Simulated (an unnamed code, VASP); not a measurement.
**One calculation of ScPd, two programs**

INCAR

```
SYSTEM = ScPd
  PREC = Accurate
  ENCUT = 500
  EDIFF = 1E-6
  ISMEAR = 0
  SIGMA = 0.1
  LREAL = .FALSE.
  LASPH = .TRUE.
  NELM = 120
  ALGO = Normal
  ISIF = 2
  LWAVE = .FALSE.
  LCHARG = .FALSE.
  GGA = CA
  NBANDS = 18
  GGA_COMPAT = .FALSE.
```

File KPOINTS:

```
regular mesh
0
G
  6 6 6
  0 0 0
```

File POSCAR:

```
ScPd
1.0
    3.2830000000      0.0000000000      0.0000000000
    0.0000000000      3.2830000000      0.0000000000
    0.0000000000      0.0000000000      3.2830000000
Sc Pd
1 1
Direct
    0.5000000000      0.5000000000      0.5000000000
    0.0000000000      0.0000000000      0.0000000000
```

Input for the unnamed code:

```yaml
crystal:
  lattice:
    - [3.283, 0.0, 0.0]
    - [0.0, 3.283, 0.0]
    - [0.0, 0.0, 3.283]
  atoms:
    - { symbol: Sc, position: [0.5, 0.5, 0.5] }
    - { symbol: Pd, position: [0.0, 0.0, 0.0] }
basis:
  ecutwfc: 420
kpoints:
  mp_grid: { grid: [6, 6, 6] }
hamiltonian:
  xc: lda
scf:
  occupations: { method: gaussian, width: 0.1 }
output:
  forces: true
  stress: true
  eigenvalues: true
```

Alike in both runs: task single point; functional LDA; k mesh 6 × 6 × 6; occupations gaussian, width 0.1 eV; no spin polarisation.

|  | VASP | unnamed code |
| --- | --- | --- |
| version | VASP 6.6.1 | unnamed code |
| potentials or method | VASP PAW LDA potentials, release 64 (Sc_sv, Pd) | scalar-relativistic, plane waves, PAW |
| plane-wave cutoff (eV) | 500 | 420 |
| valence electrons in the cell | 21 | 29 |

VASP gave:

```
gap on the k mesh at the Fermi level (eV) : none
pressure (GPa)                            : -6.0
```

Task: Estimate the unnamed code's values.

Result: gap on the k mesh at the Fermi level (eV): none; pressure (GPa): -6.4.

LDA's correlation is that of Perdew and Zunger in VASP and of Perdew and Wang (1992) in the unnamed code. A gap of «none» marks a metal or a gap that the smearing closes. VASP's potentials hold 21 valence electrons a cell and the unnamed code's 29, so a difference there can come from the potentials and not from the codes.

Cost of the runs:

- unnamed code: 0.81 s of wall time on 1 thread of an Arm Neoverse V2, started by `dft run input.yaml --threads 1 --pin off --max-ram 3072MiB --backend cpu --events-out ev --progress --plain --runs-dir out`.

Each time is that of a single run on a shared host, so it is rough. A time includes anything else that the run computed. The unnamed code was a development build. These times show the scale of the cost.
